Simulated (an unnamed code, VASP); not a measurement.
## BaTiO3 in VASP and in the unnamed code

Contents of INCAR:

```
SYSTEM = BaTiO3
PREC = Accurate
ENCUT = 1000
EDIFF = 1E-8
ISMEAR = -1
SIGMA = 0.08
LREAL = .False.
LASPH = .True.
NELM = 120
ALGO = Normal
ISIF = 2
LWAVE = .False.
LCHARG = .False.
GGA = PS
LEFG = .True.
NBANDS = 28
GGA_COMPAT = .False.
```

File KPOINTS:

```
regular mesh
0
Gamma
  7 7 7
  0 0 0
```

Contents of POSCAR:

```
BaTiO3
1.0
    3.9998000000     -0.0599970000     -0.0599970000
   -0.0599970000      3.9998000000     -0.0599970000
   -0.0602700000     -0.0602700000      4.0180000000
Ba Ti O
1 1 3
Direct
    0.0000000000      0.0000000000      0.0000000000
    0.5000000000      0.5000000000      0.4820000000
    0.5000000000      0.5000000000      0.0160000000
    0.5000000000      0.0000000000      0.5150000000
    0.0000000000      0.5000000000      0.5150000000
```

Input for the unnamed code:

```yaml
crystal:
  lattice:
    - [3.9998, -0.059997, -0.059997]
    - [-0.059997, 3.9998, -0.059997]
    - [-0.06027, -0.06027, 4.018]
  atoms:
    - { symbol: Ba, position: [0.0, 0.0, 0.0] }
    - { symbol: Ti, position: [0.5, 0.5, 0.482] }
    - { symbol: O, position: [0.5, 0.5, 0.016] }
    - { symbol: O, position: [0.5, 0.0, 0.515] }
    - { symbol: O, position: [0.0, 0.5, 0.515] }
kpoints:
  mp_grid: { grid: [7, 7, 7] }
scf:
  occupations: { method: fermi_dirac, width: 0.08 }
hamiltonian:
  xc: pbesol
  pseudopotentials: { kind: paw }
output:
  forces: true
  stress: true
  eigenvalues: true
  efg: { contact_densities: true }
  write_density: true
  write_potential: true
  elf: true
  volumetric_format: npy
```

Change from the starting cell: equal xy, yz and zx shear strains of -3 %, PAW files.

Alike in both runs: task electric field gradients; functional PBEsol; k mesh 7 × 7 × 7; occupations fermi-dirac, width 0.08 eV; no spin polarisation.

|  | VASP | unnamed code |
| --- | --- | --- |
| version | VASP 6.6.1 | unnamed code |
| potentials or method | VASP PAW PBE potentials, release 64 (Ba_sv, Ti_sv, O_h) | PAW with the unnamed code's default frozen-core files, scalar-relativistic |
| plane-wave cutoff (eV) | 1000 | 420 |
| valence electrons in the cell | 40 | 40 |

```csv
,VASP,unnamed code,unnamed code less VASP
rms of the force components (eV/Å),0.123,0.127,+0.0037
size of Vzz on the site where it differs most (V/Å²),35.2,32.3,-2.86
```

VASP's potentials were made for PBE, not for PBEsol. Atom by atom the forces differ by 0.011 eV/Å (rms over components).

Spin-orbit coupling is off throughout.

Time and hardware:

- unnamed code: 6.7 s of wall time on 2 threads of an Intel Xeon 6975P-C (Granite Rapids), started by `dft run input.yaml --threads 2 --pin off --max-ram 8192MiB --backend cpu --events-out ev --progress --plain --runs-dir out`.

Each run was timed once on a shared host, so it is rough. A time includes anything else that the run computed. The unnamed code was a development build.
